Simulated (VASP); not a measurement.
Ta3AsAu2O13, 19 atoms in the cell. It takes space group P-6 (No. 174, hexagonal). The conventional cell has a = 5.452 Å, b = 5.452 Å, c = 9.579 Å, α = 90.00°, β = 90.00°, γ = 120.00°. Ta (site symmetry 3) has 7 O at 1.86 to 2.14 Å within 2.5 Å. Ta (site symmetry -6) has 6 O at 2.05 Å within 2.7 Å. Within 2.5 Å of As (site symmetry -6) lie 6 O at 1.91 Å. Within 2.8 Å of Au (site symmetry 3) lie 6 O at 2.15 to 2.34 Å. O (site symmetry -6) has 2 Ta at 1.86 Å and 6 O at 2.39 Å within 2.5 Å. O (site symmetry 1) has 1 As at 1.91 Å and 1 Ta at 2.14 Å and 1 Au at 2.15 Å and 2 O at 2.41 Å within 2.5 Å. O (site symmetry 1) has 2 Ta at 2.04 to 2.05 Å and 1 Au at 2.34 Å and 6 O at 2.39 to 2.78 Å within 2.8 Å. 

- Program: VASP 6.6.1
- Task: single point
- Functional: PBE
- Potentials or basis: VASP PAW PBE potentials, release 64 (Ta_pv, As, Au, O)
- Cutoff: 520 eV
- k mesh: 4 × 4 × 2
- Occupations: fermi-dirac, width 0.05 eV
- Spin: no spin polarisation
- Hubbard terms: Au d U = 3.0 eV, Ta d U = 3.0 eV
- Dipole correction: no
- Further INCAR settings: LREAL = Auto; ALGO = Normal; EDIFF = 1e-06; NBANDS = 84

Potentials or basis: VASP PAW PBE potentials, release 64 (Ta_pv, As, Au, O).

The run is started by

```bash
$ cat potpaw_PBE.64/Ta_pv/POTCAR potpaw_PBE.64/As/POTCAR potpaw_PBE.64/Au/POTCAR potpaw_PBE.64/O/POTCAR > POTCAR
$ mpirun -np 1 vasp_std > vasp.out
```

Hardware: 1 thread of Oxide Virtual Turin-like Processor (shared host).

How long does it take, and how much memory?

It took 15 min on 1 thread of Oxide Virtual Turin-like Processor, with other jobs on the host, peak memory 0.48 GiB. Counts: scf iterations 16, k points 20.
